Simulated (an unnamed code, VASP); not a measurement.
**Na2IF in VASP and in the unnamed code**

File INCAR:

```
ALGO = Normal ; EDIFF = 1E-6
ENCUT = 520 ; GGA = PE
ISIF = 2 ; ISMEAR = 0
LASPH = True ; LCHARG = False
LREAL = False ; LWAVE = False
NBANDS = 22 ; NELM = 100
PREC = Accurate ; SIGMA = 0.01
```

The input KPOINTS:

```
k-points
0
Gamma
  6 6 6
```

POSCAR

```
Na2IF
1.0
    2.0140586116      1.1628172816      6.5998091951
   -2.0140586116      1.1628172816      6.5998091951
    0.0000000000     -2.3256345631      6.5998091951
F I Na
1 1 2
Direct
    1.0000000000      0.0000000000      0.0000000000
    0.5000000000      0.5000000000      0.5000000000
    0.2713350416      0.2713350416      0.2713350416
    0.7286649584      0.7286649584      0.7286649584
```

Input for the unnamed code:

```yaml
crystal:
  lattice:
    - [2.0140586116, 1.1628172816, 6.5998091951]
    - [-2.0140586116, 1.1628172816, 6.5998091951]
    - [0.0, -2.3256345631, 6.5998091951]
  atoms:
    - { symbol: F, position: [1.0, 0.0, 0.0] }
    - { symbol: I, position: [0.5, 0.5, 0.5] }
    - { symbol: Na, position: [0.2713350416, 0.2713350416, 0.2713350416] }
    - { symbol: Na, position: [0.7286649584, 0.7286649584, 0.7286649584] }
kpoints:
  mp_grid: { grid: [6, 6, 6] }
hamiltonian:
  xc: pbe
scf:
  occupations: { method: fixed }
  n_extra_bands: 5
output:
  forces: true
  stress: true
  eigenvalues: true
```

Alike in both runs: task single point; functional PBE; k mesh 6 × 6 × 6; no spin polarisation.

```csv
,VASP,unnamed code
version,VASP 6.6.1,unnamed code
potentials or method,"VASP PAW PBE potentials, release 64 (F, I, Na_pv)","plane waves, PAW"
plane-wave cutoff (eV),520,420
occupations,"gaussian, width 0.01 eV",fixed
valence electrons in the cell,28,42
```

```csv
,VASP,unnamed code,unnamed code less VASP
gap on the k mesh at the Fermi level (eV),1.89,1.90,+0.006
pressure (GPa),0.0,0.0,+0.04
```

VASP's potentials hold 28 valence electrons a cell and the unnamed code's 42, so a difference there can come from the potentials and not from the codes.

Neither program's run includes spin-orbit coupling.

Run times:

|  | VASP | unnamed code |
| --- | --- | --- |
| wall time | not given | 2.1 s |
| run on | 1 core | 2 threads |
| processor | Intel Xeon 8259CL | Arm Neoverse V2 |
| launch command | `mpirun -np 1 vasp_std > vasp.out` | `dft run input.yaml --threads 2 --pin off --max-ram 2764MiB --backend cpu --events-out ev --progress --plain --runs-dir out` |

Each time is that of a single run on a host shared with other jobs, which can slow it. A time includes anything else that the run computed. The unnamed code was a development build.
